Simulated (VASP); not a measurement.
Set up this calculation in VASP 6.6.1, as the native input.

```
Task                   : single point
Functional             : PBEsol
Potentials or basis    : VASP PAW PBE potentials, release 64 (Co, Si)
Cutoff                 : 520 eV
k mesh                 : 10 × 10 × 8
Occupations            : gaussian, width 0.1 eV
Spin                   : no spin polarisation
Dipole correction      : no
Further INCAR settings : ALGO = Normal; EDIFF = 1e-06; NBANDS = 26
```

The structure of CoSi2 lies in POSCAR:

```
CoSi2
1.0
    2.5367224868      2.5367224868      0.0000000000
   -2.6861367694      2.6861367694      0.0000000000
    0.0000000000      0.0000000000      5.3722735388
Co Si
2 4
Direct
    0.0000000000      0.0000000000      0.0000000000
    0.5000000000      0.5000000000      0.5000000000
    0.0000000000      0.5000000000      0.7553187834
    0.5000000000      0.0000000000      0.7446812166
    0.5000000000      0.0000000000      0.2553187834
    0.0000000000      0.5000000000      0.2446812166
```

This cell differs from its parent crystal: uniaxial strain along a: -4.5 %.

One way to write it, as run:

INCAR

```
SYSTEM = CoSi2
  PREC = Accurate
  ENCUT = 520
  EDIFF = 1E-6
  ISMEAR = 0
  SIGMA = 0.1
  LREAL = .FALSE.
  LASPH = .TRUE.
  NELM = 60
  ALGO = Normal
  ISIF = 2
  LWAVE = .FALSE.
  LCHARG = .TRUE.
  GGA = PS
  LELF = .TRUE.
  LVHAR = .TRUE.
  NBANDS = 26
```

KPOINTS

```
Automatic mesh
0
G
  10 10 8
  0 0 0
```

Potentials or basis: VASP PAW PBE potentials, release 64 (Co, Si).

Command:

```sh
$ cat potpaw_PBE.64/Co/POTCAR potpaw_PBE.64/Si/POTCAR > POTCAR
$ mpirun -np 1 vasp_std > vasp.out
```

It gave:

* Pressure: 5.2 GPa
* Largest force: 0.253 eV/Å
* Band gap on the k mesh: zero (bands 17 and 18 overlap by 3.38 eV)

Caveat: the cell differs from its parent crystal (uniaxial strain along a: -4.5 %); the cell stands under pressure; the PAW data sets were made with another functional, which shifts forces and pressure a little.

Wall time 3.5 min on 1 thread of Intel(R) Xeon(R) Platinum 8488C (Sapphire Rapids), with other jobs on the host, peak memory 0.38 GiB.
